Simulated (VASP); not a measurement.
# K2MgTaO6 (a cell with a defect) in VASP: further runs, part 2 of 3

VASP 6.6.1. The steps go on from the part before.

### Step 4. Single point, PBEsol

Input file INCAR:

```
PREC = Accurate
ENCUT = 520
EDIFF = 1E-6
ISMEAR = -1
SIGMA = 0.05
LREAL = False
LASPH = True
NELM = 120
ALGO = Normal
ISIF = 2
LWAVE = False
LCHARG = False
GGA = PS
NBANDS = 44
NELECT = 62.0
GGA_COMPAT = False
```

Input file KPOINTS:

```
Automatic mesh
0
Gamma
  2 2 2
  0.5 0.5 0.5
```

Input file POSCAR:

```
K2MgTaO6
1.0
    7.9708780000      0.0000000000      0.0000000000
    0.0000000000      3.9854390000      0.0000000000
    0.0000000000      0.0000000000      3.9854390000
K Mg Ta O
2 1 1 6
Direct
    0.0103350000      0.9963840000      0.9916240000
    0.4950000000      0.9534130000      0.0507140000
    0.2664520000      0.5523900000      0.4640220000
    0.7751380000      0.5128390000      0.5170880000
    0.2394190000      0.4930490000      0.0268170000
    0.7792670000      0.5303770000      0.9161670000
    0.0100000000      0.5365510000      0.5059510000
    0.4958090000      0.5119580000      0.5166890000
    0.2555730000      0.9980080000      0.4927830000
    0.7642270000      0.9902220000      0.5058670000
```

Potentials or basis: VASP PAW PBE potentials, release 64 (K_sv, Mg, Ta_pv, O).

Run with:

```
> cat potpaw_PBE.64/K_sv/POTCAR potpaw_PBE.64/Mg/POTCAR potpaw_PBE.64/Ta_pv/POTCAR potpaw_PBE.64/O/POTCAR > POTCAR
> mpirun -np 1 vasp_std > vasp.out
```

OUTCAR:

```text
PREC = Accurate
   ENCUT = 520
   EDIFF = 1E-6
   ISMEAR = -1
   LREAL = False
   LASPH = True
   NELM = 120
   ISIF = 2
   GGA = PS
   NELECT = 62.0

 ion  position               nearest neighbor table
   1  0.010  0.996  0.992-   6 2.63   7 2.67   5 2.70   5 2.72   7 2.75  10 2.76   9 2.79   9 2.79
                             6 2.83  10 2.84   4 3.29   3 3.29   4 3.37   4 3.41   3 3.42   4 3.48
   2  0.495  0.953  0.051-   8 2.56   9 2.60   5 2.74   8 2.76  10 2.81   6 2.87   3 2.93   3 3.37
                             4 3.39   3 3.43   4 3.55   4 3.66
   3  0.266  0.552  0.464-   5 1.77   9 1.78   8 1.85   7 2.05   9 2.21   5 2.27   2 2.93   1 3.29
                             2 3.37   1 3.42   2 3.43   1 3.55   1 3.67
   4  0.775  0.513  0.517-   6 1.59   7 1.87  10 1.91  10 2.09   8 2.23   6 2.40   1 3.29   1 3.37
                             2 3.39   1 3.41   1 3.48   2 3.55   2 3.66
   5  0.239  0.493  0.027-   3 1.77   3 2.27   1 2.70   1 2.72   2 2.74
   6  0.779  0.530  0.916-   4 1.59   4 2.40   1 2.63   1 2.83   2 2.87
   7  0.010  0.537  0.506-   4 1.87   3 2.05   1 2.67   1 2.75
   8  0.496  0.512  0.517-   3 1.85   4 2.23   2 2.56   2 2.76
   9  0.256  0.998  0.493-   3 1.78   3 2.21   2 2.60   1 2.79   1 2.79
  10  0.764  0.990  0.506-   4 1.91   4 2.09   1 2.76   2 2.81   1 2.84

  LATTYP: Found a simple tetragonal cell.
 ALAT       =     3.9854390000
 C/A-ratio  =     2.0000000000

  Lattice vectors:

 A1 = (   0.0000000000,   3.9854390000,   0.0000000000)
 A2 = (   0.0000000000,   0.0000000000,   3.9854390000)
 A3 = (   7.9708780000,   0.0000000000,   0.0000000000)

Analysis of symmetry for initial positions (statically):
=====================================================================
 Subroutine PRICEL returns:
 Original cell was already a primitive cell.

 Routine SETGRP: Setting up the symmetry group for a
 simple tetragonal supercell.

 Subroutine GETGRP returns: Found  1 space group operations
 (whereof  1 operations were pure point group operations)
 out of a pool of 16 trial point group operations.

The static configuration has the point symmetry C_1 .

Analysis of symmetry for dynamics (positions and initial velocities):
=====================================================================
 Subroutine PRICEL returns:
 Original cell was already a primitive cell.

 Routine SETGRP: Setting up the symmetry group for a
 simple tetragonal supercell.

 Subroutine GETGRP returns: Found  1 space group operations
 (whereof  1 operations were pure point group operations)
 out of a pool of 16 trial point group operations.

The dynamic configuration has the point symmetry C_1 .

 Subroutine INISYM returns: Found  1 space group operations
 (whereof  1 operations are pure point group operations),
 and found     1 'primitive' translations

----------------------------------------------------------------------------------------

                                     Primitive cell

  volume of cell :     126.6072

  direct lattice vectors                    reciprocal lattice vectors
     7.970878000  0.000000000  0.000000000     0.125456694  0.000000000  0.000000000
     0.000000000  3.985439000  0.000000000     0.000000000  0.250913387  0.000000000
     0.000000000  0.000000000  3.985439000     0.000000000  0.000000000  0.250913387

  length of vectors
     7.970878000  3.985439000  3.985439000     0.125456694  0.250913387  0.250913387

  position of ions in fractional coordinates (direct lattice)
[... 59 lines left out ...]
   dimension x,y,z NGX =    60 NGY =   30 NGZ =   30
   dimension x,y,z NGXF=   120 NGYF=   60 NGZF=   60
   ions per type =               2   1   1   6
   NGX,Y,Z   is equivalent  to a cutoff of  12.51, 12.51, 12.51 a.u.
   NGXF,Y,Z  is equivalent  to a cutoff of  25.03, 25.03, 25.03 a.u.
 SYSTEM =  unknown system
   PREC   = accura    normal or accurate (medium, high low for compatibility)
   ISTART =      0    job   : 0-new  1-cont  2-samecut
   ICHARG =      2    charge: 1-file 2-atom 10-const
   ISPIN  =      1    spin polarized calculation?
   LNONCOLLINEAR =      F non collinear calculations
   LSORBIT =      F    spin-orbit coupling
   LASPH  =      T    aspherical Exc in radial PAW
   ENCUT  =  520.0 eV  38.22 Ry    6.18 a.u.  14.82  7.41  7.41*2*pi/ulx,y,z
   NELM   =    120;   NELMIN=  2; NELMDL= -5     # of ELM steps
   EDIFF  = 0.1E-05   stopping-criterion for ELM
   LREAL  =      F    real-space projection
   EDIFFG = 0.1E-04   stopping-criterion for IOM
   NSW    =      0    number of steps for IOM
   IBRION =     -1    ionic relax: 0-MD 1-quasi-New 2-CG
   NFREE  =      0    steps in history (QN), initial steepest desc. (CG)
   ISIF   =      2    stress and relaxation
   ISYM   =      2    0-nonsym 1-usesym 2-fastsym
   POTIM  = 0.5000    time-step for ionic-motion
   TEBEG  =    0.0;   TEEND  =   0.0 temperature during run
   PSTRESS=    0.0 pullay stress
   NELECT =      62.0000    total number of electrons
   NUPDOWN=      -1.0000    fix difference up-down
   EMIN   =  10.00;   EMAX   =-10.00  energy-range for DOS
   EFERMI =   0.00;   METHOD = LEGACY
   ISMEAR =    -1;   SIGMA  =   0.05  broadening in eV -4-tet -1-fermi 0-gaus
   EFERMI_NEDOS =   21; number of points for ismear=-14 and -15
   IALGO  =     38    algorithm
   IMIX   =      4    mixing-type and parameters
     AMIX     =   0.40;   BMIX     =  1.00
     AMIX_MAG =   1.60;   BMIX_MAG =  1.00
  volume/ion in A,a.u.               =      12.66        85.44
  Fermi-wavevector in a.u.,A,eV,Ry     =   1.290385  2.438474 22.654964  1.665093
  Thomas-Fermi vector in A             =   2.422220
   LORBIT       =      0    0 simple, 1 ext, 2 COOP (PROOUT), +10 PAW based schemes
   GGA     = PS    functional components
   LHFCALC =     F    Hartree Fock is set to
   AEXX    =    0.0000 exact exchange contribution
   IVDW    =     0    specifies the selected vdW correction
   LEPSILON=     F    determine dielectric tensor
   LRPA    =     F    only Hartree local field effects (RPA)
 non-spin polarized calculation
  energy-cutoff  :      520.00
  volume of cell :      126.61
 maximum number of plane-waves:      3410
 NGX is ok and might be reduce to    60

 number of electron      62.0000003 magnetization

 Free energy of the ion-electron system (eV)
  ---------------------------------------------------
  ext. energy  EPLUGINS =         0.00000000
  ---------------------------------------------------
  free energy    TOTEN  =       -59.56981005 eV

  energy without entropy =      -59.37308399  energy(sigma->0) =      -59.47144702

 E-fermi :  -1.8290     XC(G=0): -10.0149

 val. band max:       -1.8453965477   @ k =   0.2500  -0.2500   0.2500
 cond. band min:      -1.8236702358   @ k =   0.2500   0.2500  -0.2500
 fundamental gap:      0.0217263119
 Fermi energy:        -1.8290457940

 k-point     1 :       0.2500    0.2500    0.2500
  band No.  band energies     occupation
      1     -34.4467      2.00000
      2     -33.5035      2.00000
      3     -33.4374      2.00000
      4     -24.1050      2.00000
      5     -24.0623      2.00000
      6     -17.9312      2.00000
[... 173 lines left out ...]
     42      11.0257      0.00000
     43      11.6974      0.00000
 [bands above 43 left out]

------------------------ aborting loop because EDIFF is reached ----------------------------------------

  FORCE on cell =-STRESS in cart. coord.  units (eV):
  Direction    XX          YY          ZZ          XY          YZ          ZX
  --------------------------------------------------------------------------------------
  -------------------------------------------------------------------------------------
  Total      -22.6921403    -21.8067256     -1.3600333     -0.3492307      2.1531192      2.6031161
  in kB     -287.1623825   -275.9577189    -17.2108221     -4.4194126     27.2470922     32.9416708
  external PRESSURE =    -193.4436412 kB  Pullay stress =       0.0000000 kB

 VOLUME and BASIS-vectors are now :
 -----------------------------------------------------------------------------
  energy-cutoff  :      520.00
  volume of cell :      126.61
      direct lattice vectors                 reciprocal lattice vectors
     7.970878000  0.000000000  0.000000000     0.125456694  0.000000000  0.000000000
     0.000000000  3.985439000  0.000000000     0.000000000  0.250913387  0.000000000
     0.000000000  0.000000000  3.985439000     0.000000000  0.000000000  0.250913387

 POSITION                                       TOTAL-FORCE (eV/Angst)
 -----------------------------------------------------------------------------------
      0.08238      3.97103      3.95206         0.525738      0.587812      0.183781
      3.94558      3.79977      0.20212         0.354438      0.957833     -0.971288
      2.12386      2.20152      1.84933        -1.607352     -3.707409      4.134527
      6.17853      2.04389      2.06082        -4.105718     -2.687398    -15.835701
      1.90838      1.96502      0.10688        -0.413973     -0.577049     -3.704334
      6.21144      2.11379      3.65133         0.069201      0.134102     15.805812
      0.07971      2.13839      2.01644         3.070267      0.032938     -0.197460
      3.95203      2.04038      2.05923         2.172139     -0.510329      0.494690
      2.03714      3.97750      1.96396        -0.100385      3.937772      0.239290
      6.09156      3.94647      2.01610         0.035645      1.831728     -0.149316
 -----------------------------------------------------------------------------------
    total drift:                               -0.000456     -0.000295     -0.000856

  FREE ENERGIE OF THE ION-ELECTRON SYSTEM (eV)
  ---------------------------------------------------
  free  energy   TOTEN  =       -59.5698100507 eV

  energy  without entropy=      -59.3730839921  energy(sigma->0) =      -59.47144702
```

It took 87 s on 1 thread of Intel Xeon 8481C, shared host; peak memory 0.24 GiB.

Results:

| Property | Result |
| --- | --- |
| Free energy | -59.5698 eV |
| Largest force | 16.579 eV/Å |

Forces on the atoms (eV/Å):
```
K     0.526   0.588   0.184
K     0.354   0.958  -0.971
Mg   -1.607  -3.707   4.135
Ta   -4.106  -2.687 -15.836
O    -0.414  -0.577  -3.704
O     0.069   0.134  15.806
O     3.070   0.033  -0.197
O     2.172  -0.510   0.495
O    -0.100   3.938   0.239
O     0.036   1.832  -0.149
```

Caveat: the k points lie up to 0.79 Å⁻¹ apart; the cell carries a net charge on a neutralising background, which shifts energy and pressure; the cell is charged against a uniform background, so pressure and absolute levels hang on convention; the PAW data sets were made with another functional, which shifts forces and pressure a little; spin-orbit coupling is left out, which moves the levels of the heavy elements.

(Continued in part 3 of 3.)
